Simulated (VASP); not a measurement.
Here is a VASP 6.6.1 calculation.

INCAR

```
PREC = Accurate
ENCUT = 500
EDIFF = 1E-6
ISMEAR = 0
SIGMA = 0.02
LREAL = F
LASPH = T
NELM = 120
ALGO = Normal
ISIF = 2
LWAVE = F
LCHARG = T
GGA = PS
LELF = T
LVHAR = T
ISYM = 0
NBANDS = 16
GGA_COMPAT = F
```

Contents of KPOINTS:

```
Automatic mesh
0
Gamma
  9 7 16
```

Contents of POSCAR:

```
GaAs
1.0
    3.8681183853      0.0000000000      0.0000000000
    0.0000000000      5.4703454814      0.0000000000
    1.9340591927     -2.7351727407      2.0832539778
Ga As
1 1
Direct
    0.0000000000      0.0000000000      0.0000000000
    0.5000000000      0.7500000000      0.0000000000
```

Potentials or basis: VASP PAW PBE potentials, release 64 (Ga_d, As).

Launch:

```console
$ cat potpaw_PBE.64/Ga_d/POTCAR potpaw_PBE.64/As/POTCAR > POTCAR
$ mpirun -np 1 vasp_std > vasp.out
```

Problem. Predict the pressure.

Solution. 2.7 GPa.

Problem. What does it give for the band gap on the k mesh?

Solution. 0.55 eV.

Problem. What does it give for the largest force?

Solution. 0.629 eV/Å.

Forces on the atoms (eV/Å):
```
Ga   0.001  0.629  0.000
As  -0.001 -0.629  0.000
```

Caveat: the stress differs along the axes, from -4 to 8 GPa; semilocal functionals underestimate gaps, and a narrow one can read as zero; the PAW data sets were made with another functional, which shifts forces and pressure a little. A k mesh can miss the band edges.

Run time: the PBEsol single point behind this (2 atoms in its input) took 11 min (wall time) on one MPI rank of virtual AMD Turin. The host was shared with other jobs, which can slow a run.
